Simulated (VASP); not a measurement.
# NbC (Fm-3m) in VASP: further runs

NbC is run at these levels: BLYP+D3(BJ), BLYP+D4, PBE, PBEsol+D3(BJ), PBEsol+D4; tasks: single point, relaxation of cell and atoms.

Everything below comes from runs of VASP 6.6.1. Logs are shortened: lines on timing, memory, paths and dates and some standing lists are left out, and cuts for length are marked.

### 1 The cell of the first run

Symmetry: Fm-3m, No. 225, cubic system. The conventional cell has a = 4.455 Å, b = 4.455 Å, c = 4.455 Å, α = 90.00°, β = 90.00°, γ = 90.00°. Within 2.9 Å of Nb (site symmetry m-3m) lie 6 C at 2.23 Å. C (site symmetry m-3m) has 6 Nb at 2.23 Å within 2.9 Å.

### 2 Single point, BLYP+D3(BJ)

File INCAR:

```
SYSTEM = NbC
PREC     = Accurate       ! precision mode
ENCUT    = 600            ! plane-wave cutoff, eV
EDIFF    = 1E-6           ! SCF threshold, eV
ISMEAR   = -1             ! smearing method
SIGMA    = 0.05           ! smearing width, eV
LREAL    = .FALSE.        ! projectors in reciprocal space
LASPH    = .TRUE.         ! aspherical terms in the spheres
NELM     = 120            ! most SCF steps
ALGO     = Normal         ! electronic algorithm
ISIF     = 2              ! what is computed and relaxed
LWAVE    = .FALSE.        ! write WAVECAR
LCHARG   = .TRUE.         ! write CHGCAR
GGA      = B5             ! functional
ALDAX    = 1.0          
AGGAX    = 1.0          
AGGAC    = 1.0          
ALDAC    = 0.0          
IVDW     = 12             ! dispersion correction
VDW_S6   = 1.0          
VDW_S8   = 2.6996       
VDW_A1   = 0.4298       
VDW_A2   = 4.2359       
LELF     = .TRUE.         ! ELF
LVHAR    = .TRUE.       
NBANDS   = 16             ! bands
GGA_COMPAT= .FALSE.
```

File KPOINTS:

```
regular mesh
0
G
  10 10 10
  0 0 0
```

File POSCAR:

```
NbC
1.0
    0.0000000000      2.2275146715      2.2275146715
    2.2275146715      0.0000000000      2.2275146715
    2.2275146715      2.2275146715      0.0000000000
Nb C
1 1
Direct
    0.0000000000      0.0000000000      0.0000000000
    0.5000000000      0.5000000000      0.5000000000
```

Potentials or basis: VASP PAW PBE potentials, release 64 (Nb_sv, C).

The run is started by

```console
> cat potpaw_PBE.64/Nb_sv/POTCAR potpaw_PBE.64/C/POTCAR > POTCAR
> mpirun -np 1 vasp_std > vasp.out
```

OUTCAR:

```text
SYSTEM = NbC
   PREC = Accurate
   ENCUT = 600
   EDIFF = 1E-6
   ISMEAR = -1
   LREAL = .FALSE.
   LASPH = .TRUE.
   NELM = 120
   ISIF = 2
   GGA = B5
   IVDW = 12
 IVDW          = 12

 ion  position               nearest neighbor table
   1  0.000  0.000  0.000-   2 2.23   2 2.23   2 2.23   2 2.23   2 2.23   2 2.23
   2  0.500  0.500  0.500-   1 2.23   1 2.23   1 2.23   1 2.23   1 2.23   1 2.23

  LATTYP: Found a face centered cubic cell.
 ALAT       =     4.4550293430

  Lattice vectors:

 A1 = (   0.0000000000,   2.2275146715,   2.2275146715)
 A2 = (   2.2275146715,   0.0000000000,   2.2275146715)
 A3 = (   2.2275146715,   2.2275146715,   0.0000000000)

Analysis of symmetry for initial positions (statically):
=====================================================================
 Subroutine PRICEL returns:
 Original cell was already a primitive cell.

 Routine SETGRP: Setting up the symmetry group for a
 face centered cubic supercell.

 Subroutine GETGRP returns: Found 48 space group operations
 (whereof 48 operations were pure point group operations)
 out of a pool of 48 trial point group operations.

The static configuration has the point symmetry O_h .

Analysis of symmetry for dynamics (positions and initial velocities):
=====================================================================
 Subroutine PRICEL returns:
 Original cell was already a primitive cell.

 Routine SETGRP: Setting up the symmetry group for a
 face centered cubic supercell.

 Subroutine GETGRP returns: Found 48 space group operations
 (whereof 48 operations were pure point group operations)
 out of a pool of 48 trial point group operations.

The dynamic configuration has the point symmetry O_h .

 Subroutine INISYM returns: Found 48 space group operations
 (whereof 48 operations are pure point group operations),
 and found     1 'primitive' translations

----------------------------------------------------------------------------------------

                                     Primitive cell

  volume of cell :      22.1051

  direct lattice vectors                    reciprocal lattice vectors
     0.000000000  2.227514671  2.227514671    -0.224465413  0.224465413  0.224465413
     2.227514671  0.000000000  2.227514671     0.224465413 -0.224465413  0.224465413
     2.227514671  2.227514671  0.000000000     0.224465413  0.224465413 -0.224465413

  length of vectors
     3.150181459  3.150181459  3.150181459     0.388785499  0.388785499  0.388785499

[... 79 lines left out ...]
   NELM   =    120;   NELMIN=  2; NELMDL= -5     # of ELM steps
   EDIFF  = 0.1E-05   stopping-criterion for ELM
   LREAL  =      F    real-space projection
   EDIFFG = 0.1E-04   stopping-criterion for IOM
   NSW    =      0    number of steps for IOM
   IBRION =     -1    ionic relax: 0-MD 1-quasi-New 2-CG
   NFREE  =      0    steps in history (QN), initial steepest desc. (CG)
   ISIF   =      2    stress and relaxation
   ISYM   =      2    0-nonsym 1-usesym 2-fastsym
   POTIM  = 0.5000    time-step for ionic-motion
   TEBEG  =    0.0;   TEEND  =   0.0 temperature during run
   PSTRESS=    0.0 pullay stress
   NELECT =      17.0000    total number of electrons
   NUPDOWN=      -1.0000    fix difference up-down
   EMIN   =  10.00;   EMAX   =-10.00  energy-range for DOS
   EFERMI =   0.00;   METHOD = LEGACY
   ISMEAR =    -1;   SIGMA  =   0.05  broadening in eV -4-tet -1-fermi 0-gaus
   EFERMI_NEDOS =   21; number of points for ismear=-14 and -15
   IALGO  =     38    algorithm
   IMIX   =      4    mixing-type and parameters
     AMIX     =   0.40;   BMIX     =  1.00
     AMIX_MAG =   1.60;   BMIX_MAG =  1.00
  volume/ion in A,a.u.               =      11.05        74.59
  Fermi-wavevector in a.u.,A,eV,Ry     =   1.499894  2.834389 30.608782  2.249682
  Thomas-Fermi vector in A             =   2.611465
   LORBIT       =      0    0 simple, 1 ext, 2 COOP (PROOUT), +10 PAW based schemes
   GGA     = B5    functional components
   LHFCALC =     F    Hartree Fock is set to
   AEXX    =    0.0000 exact exchange contribution
   IVDW    =    12    specifies the selected vdW correction
   LEPSILON=     F    determine dielectric tensor
   LRPA    =     F    only Hartree local field effects (RPA)
 non-spin polarized calculation
  energy-cutoff  :      600.00
  volume of cell :       22.11
 maximum number of plane-waves:       754
 NGX is ok and might be reduce to    28
   NGX = 13   NGY = 13   NGZ = 13

 number of electron      17.0000001 magnetization

 Free energy of the ion-electron system (eV)
  ---------------------------------------------------
  ext. energy  EPLUGINS =         0.00000000
  ---------------------------------------------------
  free energy    TOTEN  =       -18.42541959 eV

  energy without entropy =      -18.42252618  energy(sigma->0) =      -18.42397289

 E-fermi :  13.1639     XC(G=0): -12.4465

 val. band max:       13.0594283877   @ k =  -0.4000   0.4000   0.1000
 cond. band min:      13.3158474740   @ k =  -0.2000   0.2000   0.0000
 fundamental gap:      0.2564190863
 Fermi energy:        13.1638549579

 k-point     1 :       0.0000    0.0000    0.0000
  band No.  band energies     occupation
      1     -42.4775      2.00000
      2     -18.2783      2.00000
      3     -18.2783      2.00000
      4     -18.2783      2.00000
      5      -0.1336      2.00000
      6      11.9183      2.00000
[... 433 lines left out ...]
      3     -18.5267      2.00000
      4     -18.5005      2.00000
      5       1.5074      2.00000
      6       8.1134      2.00000
[... 8 lines left out ...]
     15      26.2422      0.00000
     16      29.0013      0.00000

 [... further k-points ...]

------------------------ aborting loop because EDIFF is reached ----------------------------------------

 Edisp (eV)   -2.26279

 E8    (eV) :    -1.6717

  FORCE on cell =-STRESS in cart. coord.  units (eV):
  Direction    XX          YY          ZZ          XY          YZ          ZX
  --------------------------------------------------------------------------------------
  -------------------------------------------------------------------------------------
  Total      -0.00440    -0.00440    -0.00440     0.00000     0.00000     0.00000
  in kB      -0.31891    -0.31891    -0.31891     0.00000     0.00000     0.00000
  external pressure =       -0.32 kB  Pullay stress =        0.00 kB

 VOLUME and BASIS-vectors are now :
 -----------------------------------------------------------------------------
  energy-cutoff  :      600.00
  volume of cell :       22.11
      direct lattice vectors                 reciprocal lattice vectors
     0.000000000  2.227514671  2.227514671    -0.224465413  0.224465413  0.224465413
     2.227514671  0.000000000  2.227514671     0.224465413 -0.224465413  0.224465413
     2.227514671  2.227514671  0.000000000     0.224465413  0.224465413 -0.224465413

 POSITION                                       TOTAL-FORCE (eV/Angst)
 -----------------------------------------------------------------------------------
      0.00000      0.00000      0.00000        -0.000000     -0.000000     -0.000000
      2.22751      2.22751      2.22751         0.000000      0.000000      0.000000
 -----------------------------------------------------------------------------------
    total drift:                               -0.000000      0.000000      0.000000

  FREE ENERGIE OF THE ION-ELECTRON SYSTEM (eV)
  ---------------------------------------------------
  free  energy   TOTEN  =       -20.6882077774 eV

  energy  without entropy=      -20.6853143685  energy(sigma->0) =      -20.68676107
```

OSZICAR:

```text
N       E                     dE             d eps       ncg     rms          rms(c)
DAV:   1     0.152364683599E+03    0.15236E+03   -0.95353E+03  1512   0.118E+03
DAV:   2    -0.155311998491E+02   -0.16790E+03   -0.15972E+03  1736   0.395E+02
DAV:   3    -0.224706146303E+02   -0.69394E+01   -0.67833E+01  2224   0.712E+01
DAV:   4    -0.227461298756E+02   -0.27552E+00   -0.27503E+00  1968   0.133E+01
DAV:   5    -0.227550835386E+02   -0.89537E-02   -0.89524E-02  2232   0.224E+00    0.138E+01
DAV:   6    -0.185724361617E+02    0.41826E+01   -0.91771E+00  2360   0.311E+01    0.381E+00
DAV:   7    -0.184253155416E+02    0.14712E+00   -0.72676E-01  1976   0.869E+00    0.254E+00
DAV:   8    -0.184377890865E+02   -0.12474E-01   -0.14857E-01  2568   0.419E+00    0.210E+00
DAV:   9    -0.184256896912E+02    0.12099E-01   -0.22007E-02  2288   0.176E+00    0.334E-01
DAV:  10    -0.184254461579E+02    0.24353E-03   -0.18708E-03  2032   0.367E-01    0.804E-02
DAV:  11    -0.184254175378E+02    0.28620E-04   -0.93427E-05  2248   0.102E-01    0.185E-02
DAV:  12    -0.184254202225E+02   -0.26847E-05   -0.82228E-06  1912   0.359E-02    0.136E-02
DAV:  13    -0.184254195924E+02    0.63016E-06   -0.10302E-06  1576   0.122E-02
   1 F= -.20688208E+02 E0= -.20686761E+02  d E =-.289341E-02
```

Run time: 30 s. Hardware: 1 thread of Intel Xeon Platinum 8375C at 2.90GHz (Ice Lake), shared host; peak memory 0.17 GiB.

Results:

- Free energy: -20.6882 eV
- Pressure: 0.0 GPa
- Band gap on the k mesh: zero (an odd number of electrons rules out a gap without spin polarisation)
- Dispersion energy per atom: -1.131 eV

Levels at points of the mesh, in eV from the Fermi level:
| k point | band 5 | band 6 | band 7 | band 8 | band 9 | band 10 | band 11 | band 12 | band 13 | band 14 |
| --- | --- | --- | --- | --- | --- | --- | --- | --- | --- | --- |
| (0.00, 0.00, 0.00) | -13.30 | -1.25 | -1.25 | -1.25 | -0.21 | -0.21 | -0.21 | 0.41 | 0.41 | 8.02 |
| (0.50, 0.00, 0.00) | -9.69 | -7.39 | -5.10 | -5.10 | 2.15 | 2.15 | 3.60 | 6.26 | 8.93 | 8.93 |
| (0.50, 0.50, 0.00) | -12.07 | -4.03 | -3.64 | -1.24 | -1.24 | 2.02 | 3.23 | 3.23 | 6.54 | 10.37 |

Caveat: the PAW data sets were made with another functional, which shifts forces and pressure a little.

### 3 Single point, BLYP+D4

This run uses another cell than the first one, of 11.29 Å³/atom.

File INCAR:

```
AGGAC = 1.0
AGGAX = 1.0
ALDAC = 0.0
ALDAX = 1.0
ALGO = Normal
EDIFF = 1E-6
ENCUT = 600
GGA = B5
GGA_COMPAT = False
ISIF = 2
ISMEAR = -1
IVDW = 13
LASPH = True
LCHARG = True
LELF = True
LREAL = False
LVHAR = True
LWAVE = False
NBANDS = 16
NELM = 120
PREC = Accurate
SIGMA = 0.05
VDW_A1 = 0.44488865
VDW_A2 = 4.0933009
VDW_S6 = 1.0
VDW_S8 = 2.34076671
```

File KPOINTS:

```
k-points
0
Gamma
  10 10 10
```

File POSCAR:

```
NbC
1.0
    0.0000000000      2.2435078966      2.2435078966
    2.2435078966      0.0000000000      2.2435078966
    2.2435078966      2.2435078966      0.0000000000
Nb C
1 1
Direct
    0.0000000000      0.0000000000      0.0000000000
    0.5000000000      0.5000000000      0.5000000000
```

Potentials or basis: VASP PAW PBE potentials, release 64 (Nb_sv, C).

The run is started by

```console
> cat potpaw_PBE.64/Nb_sv/POTCAR potpaw_PBE.64/C/POTCAR > POTCAR
> mpirun -np 1 vasp_std > vasp.out
```

OUTCAR:

```text
EDIFF = 1E-6
   ENCUT = 600
   GGA = B5
   ISIF = 2
   ISMEAR = -1
   IVDW = 13
   LASPH = True
   LREAL = False
   NELM = 120
   PREC = Accurate

 ion  position               nearest neighbor table
   1  0.000  0.000  0.000-   2 2.24   2 2.24   2 2.24   2 2.24   2 2.24   2 2.24
   2  0.500  0.500  0.500-   1 2.24   1 2.24   1 2.24   1 2.24   1 2.24   1 2.24

  LATTYP: Found a face centered cubic cell.
 ALAT       =     4.4870157932

  Lattice vectors:

 A1 = (   0.0000000000,   2.2435078966,   2.2435078966)
 A2 = (   2.2435078966,   0.0000000000,   2.2435078966)
 A3 = (   2.2435078966,   2.2435078966,   0.0000000000)

Analysis of symmetry for initial positions (statically):
=====================================================================
 Subroutine PRICEL returns:
 Original cell was already a primitive cell.

 Routine SETGRP: Setting up the symmetry group for a
 face centered cubic supercell.

 Subroutine GETGRP returns: Found 48 space group operations
 (whereof 48 operations were pure point group operations)
 out of a pool of 48 trial point group operations.

The static configuration has the point symmetry O_h .

Analysis of symmetry for dynamics (positions and initial velocities):
=====================================================================
[... 162 lines left out ...]
 fundamental gap:      0.2528007350
 Fermi energy:        12.8458870156

 k-point     1 :       0.0000    0.0000    0.0000
  band No.  band energies     occupation
      1     -42.8286      2.00000
      2     -18.6464      2.00000
      3     -18.6464      2.00000
      4     -18.6464      2.00000
      5      -0.3393      2.00000
      6      11.6349      2.00000
[... 433 lines left out ...]
      3     -18.8766      2.00000
      4     -18.8524      2.00000
      5       1.2882      2.00000
      6       7.8562      2.00000
[... 8 lines left out ...]
     15      25.6805      0.00000
     16      28.4406      0.00000

 [... further k-points ...]

------------------------ aborting loop because EDIFF is reached ----------------------------------------

  DFT-D4 for vdW energy calculation

  Edisp (eV):   -1.25838

  FORCE on cell =-STRESS in cart. coord.  units (eV):
  Direction    XX          YY          ZZ          XY          YZ          ZX
  --------------------------------------------------------------------------------------
  -------------------------------------------------------------------------------------
  Total       0.00119     0.00119     0.00119    -0.00000    -0.00000     0.00000
  in kB       0.08426     0.08426     0.08426    -0.00000    -0.00000     0.00000
  external pressure =        0.08 kB  Pullay stress =        0.00 kB

 VOLUME and BASIS-vectors are now :
 -----------------------------------------------------------------------------
  energy-cutoff  :      600.00
  volume of cell :       22.58
      direct lattice vectors                 reciprocal lattice vectors
     0.000000000  2.243507897  2.243507897    -0.222865273  0.222865273  0.222865273
     2.243507897  0.000000000  2.243507897     0.222865273 -0.222865273  0.222865273
     2.243507897  2.243507897  0.000000000     0.222865273  0.222865273 -0.222865273

 POSITION                                       TOTAL-FORCE (eV/Angst)
 -----------------------------------------------------------------------------------
      0.00000      0.00000      0.00000         0.000000      0.000000      0.000000
      2.24351      2.24351      2.24351        -0.000000     -0.000000     -0.000000
 -----------------------------------------------------------------------------------
    total drift:                               -0.000000      0.000000      0.000000

  FREE ENERGIE OF THE ION-ELECTRON SYSTEM (eV)
  ---------------------------------------------------
  free  energy   TOTEN  =       -19.7245344851 eV

  energy  without entropy=      -19.7215305540  energy(sigma->0) =      -19.72303252
```

OSZICAR:

```text
N       E                     dE             d eps       ncg     rms          rms(c)
DAV:   1     0.151801563197E+03    0.15180E+03   -0.95960E+03  1504   0.119E+03
DAV:   2    -0.160104335612E+02   -0.16781E+03   -0.15834E+03  1784   0.392E+02
DAV:   3    -0.224940267351E+02   -0.64836E+01   -0.63487E+01  2208   0.702E+01
DAV:   4    -0.228029924760E+02   -0.30897E+00   -0.30855E+00  2024   0.142E+01
DAV:   5    -0.228097329032E+02   -0.67404E-02   -0.67398E-02  2136   0.197E+00    0.136E+01
DAV:   6    -0.186393176100E+02    0.41704E+01   -0.93102E+00  2344   0.310E+01    0.385E+00
DAV:   7    -0.184676617237E+02    0.17166E+00   -0.77683E-01  1984   0.896E+00    0.246E+00
DAV:   8    -0.184810460356E+02   -0.13384E-01   -0.16534E-01  2584   0.444E+00    0.211E+00
DAV:   9    -0.184664300003E+02    0.14616E-01   -0.26185E-02  2328   0.194E+00    0.328E-01
DAV:  10    -0.184661836884E+02    0.24631E-03   -0.20422E-03  1984   0.383E-01    0.779E-02
DAV:  11    -0.184661499647E+02    0.33724E-04   -0.11970E-04  2328   0.114E-01    0.165E-02
DAV:  12    -0.184661535377E+02   -0.35730E-05   -0.10002E-05  1896   0.412E-02    0.134E-02
DAV:  13    -0.184661529388E+02    0.59897E-06   -0.13998E-06  1768   0.142E-02
   1 F= -.19724534E+02 E0= -.19723033E+02  d E =-.300393E-02
```

stdout:

```text
POSCAR found type information on POSCAR NbC
 POSCAR found :  2 types and       2 ions
 scaLAPACK will be used
 -----------------------------------------------------------------------------
|                                                                             |
|                                                                             |
|     You enforced a specific xc type in the INCAR file but a different       |
|     I HOPE YOU KNOW WHAT YOU ARE DOING!                                     |
|                                                                             |
 -----------------------------------------------------------------------------

 LDA part: xc-table for (Slater(with rela. corr.)+VWN5), standard interpolation
 POSCAR, INCAR and KPOINTS ok, starting setup
 FFT: planning ... GRIDC
 FFT: planning ... GRID_SOFT
 FFT: planning ... GRID
 WAVECAR not read
 entering main loop
```

Wall time 31 s (1 thread of Intel Xeon Platinum 8375C at 2.90GHz (Ice Lake), shared host); peak memory 0.17 GiB.

Results:

```
Free energy                : -19.7245 eV
Pressure                   : 0.0 GPa
Band gap on the k mesh     : zero (an odd number of electrons rules out a gap without spin polarisation)
Dispersion energy per atom : -0.629 eV
```

Levels at points of the mesh, in eV from the Fermi level:
| k point | band 5 | band 6 | band 7 | band 8 | band 9 | band 10 | band 11 | band 12 | band 13 | band 14 |
| --- | --- | --- | --- | --- | --- | --- | --- | --- | --- | --- |
| (0.00, 0.00, 0.00) | -13.19 | -1.21 | -1.21 | -1.21 | -0.19 | -0.19 | -0.19 | 0.39 | 0.39 | 7.77 |
| (0.50, 0.00, 0.00) | -9.69 | -7.26 | -4.99 | -4.99 | 2.07 | 2.07 | 3.48 | 6.20 | 8.70 | 8.70 |
| (0.50, 0.50, 0.00) | -11.94 | -3.91 | -3.64 | -1.23 | -1.23 | 1.95 | 3.11 | 3.11 | 6.28 | 10.07 |

Caveat: the PAW data sets were made with another functional, which shifts forces and pressure a little.

### 4 Single point, PBE

This run uses another cell than the first one, of 11.16 Å³/atom.

File INCAR:

```
ALGO = Normal
EDIFF = 1E-6
ENCUT = 600
GGA = PE
GGA_COMPAT = False
ISIF = 2
ISMEAR = 0
LASPH = True
LCHARG = False
LREAL = False
LWAVE = False
NBANDS = 16
NELM = 120
PREC = Accurate
SIGMA = 0.028999999999999998
```

KPOINTS is that of step 3.

File POSCAR:

```
NbC
1.0
    0.0000000000      2.2345500000      2.2345500000
    2.2345500000      0.0000000000      2.2345500000
    2.2345500000      2.2345500000      0.0000000000
Nb C
1 1
Direct
    0.0000000000      0.0000000000      0.0000000000
    0.5000000000      0.5000000000      0.5000000000
```

The run is started by

```console
> cat potpaw_PBE.64/Nb_sv/POTCAR potpaw_PBE.64/C/POTCAR > POTCAR
> mpirun -np 1 vasp_std > vasp.out
```

It took 23 s on 1 thread of Intel Xeon Platinum 8375C at 2.90GHz (Ice Lake), shared host; peak memory 0.16 GiB.

It converged, with:

- Free energy: -20.5550 eV
- Pressure: 2.5 GPa
- Band gap on the k mesh: zero (an odd number of electrons rules out a gap without spin polarisation)

Levels at points of the mesh, in eV from the Fermi level:
```
           k point  band 6  band 7  band 8  band 9  band 10  band 11  band 12  band 13
(0.00, 0.00, 0.00)   -1.16   -1.16   -1.16   -0.07    -0.07    -0.07     0.50     0.50
(0.50, 0.00, 0.00)   -7.41   -4.97   -4.97    2.29     2.29     3.72     5.94     9.08
(0.50, 0.50, 0.00)   -4.02   -3.70   -1.16   -1.16     2.14     3.38     3.38     6.62
```

(Part 1 of 2 ends here.)
